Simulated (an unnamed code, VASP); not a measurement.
## MoSe2 in VASP and in the unnamed code

Contents of POSCAR:

```
MoSe2
1.0
    3.2761977964      0.0000000000      0.0000000000
   -1.6380988982      2.8372705195      0.0000000000
    0.0000000000      0.0000000000     12.7317697643
Mo Se
2 4
Direct
    0.3333333333      0.6666666667      0.2500000000
    0.6666666667      0.3333333333      0.7500000000
    0.3333333333      0.6666666667      0.6184761040
    0.6666666667      0.3333333333      0.1184761040
    0.3333333333      0.6666666667      0.8815238960
    0.6666666667      0.3333333333      0.3815238960
```

Contents of INCAR.step1:

```
PREC = Accurate ; ENCUT = 550
ISMEAR = 0 ; SIGMA = 0.02
LREAL = False ; LASPH = True
NELM = 200 ; ISPIN = 2
MAGMOM = 1 1 0 0 0 0 ; LMAXMIX = 4
NBANDS = 39 ; GGA = PE
ALGO = Normal ; EDIFF = 1E-5
LWAVE = True ; LCHARG = False
GGA_COMPAT = False
```

The input INCAR.step2:

```
PREC = Accurate ; ENCUT = 550
EDIFF = 1E-6 ; ISMEAR = 0
SIGMA = 0.02 ; LREAL = False
LASPH = True ; NELM = 200
ALGO = Normal ; ISIF = 2
LWAVE = False ; LCHARG = False
ISPIN = 2 ; MAGMOM = 1 1 0 0 0 0
LORBIT = 11 ; LMAXMIX = 4
METAGGA = R2SCAN ; LMIXTAU = True
NBANDS = 39 ; ISTART = 1
GGA_COMPAT = False
```

Contents of KPOINTS:

```
Automatic mesh
0
Gamma
  12 12 2
```

Input for the unnamed code:

```yaml
crystal:
  lattice:
    - [3.2761977964, 0.0, 0.0]
    - [-1.6380988982, 2.8372705195, 0.0]
    - [0.0, 0.0, 12.7317697643]
  atoms:
    - { symbol: Mo, position: [0.3333333333, 0.6666666667, 0.25], spin: 1.0 }
    - { symbol: Mo, position: [0.6666666667, 0.3333333333, 0.75], spin: 1.0 }
    - { symbol: Se, position: [0.3333333333, 0.6666666667, 0.618476104] }
    - { symbol: Se, position: [0.6666666667, 0.3333333333, 0.118476104] }
    - { symbol: Se, position: [0.3333333333, 0.6666666667, 0.881523896] }
    - { symbol: Se, position: [0.6666666667, 0.3333333333, 0.381523896] }
basis:
  ecutwfc: 500
kpoints:
  mp_grid: { grid: [12, 12, 2] }
  band_path:
    path:
      - [[0.0, 0.0, 0.0], [0.5, 0.0, 0.0], [0.33333333, 0.33333333, 0.0], [0.0, 0.0, 0.0], [0.0, 0.0, 0.5], [0.5, 0.0, 0.5], [0.33333333, 0.33333333, 0.5], [0.0, 0.0, 0.5]]
      - [[0.5, 0.0, 0.5], [0.5, 0.0, 0.0]]
      - [[0.33333333, 0.33333333, 0.5], [0.33333333, 0.33333333, 0.0]]
    npoints: 14
hamiltonian:
  xc: r2scan
scf:
  occupations: { method: gaussian, width: 0.02 }
  n_extra_bands: 15
output:
  forces: true
  stress: true
  eigenvalues: true
  populations: true
  dos: { projected: true, de: 0.02, nscf_kmesh: { grid: [18, 18, 3] } }
  bader: true
  write_density: true
  write_potential: true
  elf: true
  volumetric_format: npy
magnetization:
  spin_polarized: true
```

Alike in both runs: task single point; functional r2SCAN; k mesh 12 × 12 × 2; occupations gaussian, width 0.02 eV; collinear spin.

|  | VASP | unnamed code |
| --- | --- | --- |
| version | VASP 6.6.1 | unnamed code |
| potentials or method | VASP PAW PBE potentials, release 64 (Mo_sv, Se) | scalar-relativistic, plane waves, PAW |
| plane-wave cutoff (eV) | 550 | 500 |
| valence electrons in the cell | 52 | 92 |

The unnamed code gave:

```
gap on the k mesh at the Fermi level (eV)                     : 0.89
least direct gap on the mesh (eV)                             : 1.56
pressure (GPa)                                                : 2.7
traceless stress, the component that is largest in VASP (GPa) : -1.23
rms of the force components (eV/Å)                            : 0.131
net moment per atom (μB)                                      : 0.00
```

Q: Which values does VASP return?

A: gap on the k mesh at the Fermi level (eV): 0.88; least direct gap on the mesh (eV): 1.57; pressure (GPa): 3.0; traceless stress, the component that is largest in VASP (GPa): -1.17; rms of the force components (eV/Å): 0.113; net moment per atom (μB): 0.00.

VASP's potentials were made for PBE, not for r2SCAN. Atom by atom the forces differ by 0.018 eV/Å (rms over components). VASP's potentials hold 52 valence electrons a cell and the unnamed code's 92, so a difference there can come from the potentials and not from the codes. The unnamed code's warnings: seeded moment not kept, stability check not made.

Time and hardware:

|  | VASP | unnamed code |
| --- | --- | --- |
| wall time | not given | 137 s |
| run on | 1 core | 2 threads |
| processor | AMD EPYC 7R43 (Zen 3) | Arm Neoverse V2 |
| launch command | `mpirun -np 1 vasp_std > vasp.out` | `dft run input.yaml --threads 2 --pin off --max-ram 5120MiB --backend cpu --events-out ev --progress --plain --runs-dir out` |

Each time is that of a single run on a shared host, so it is rough. A time includes anything else that the run computed. The unnamed code was a development build. These times show the scale of the cost.
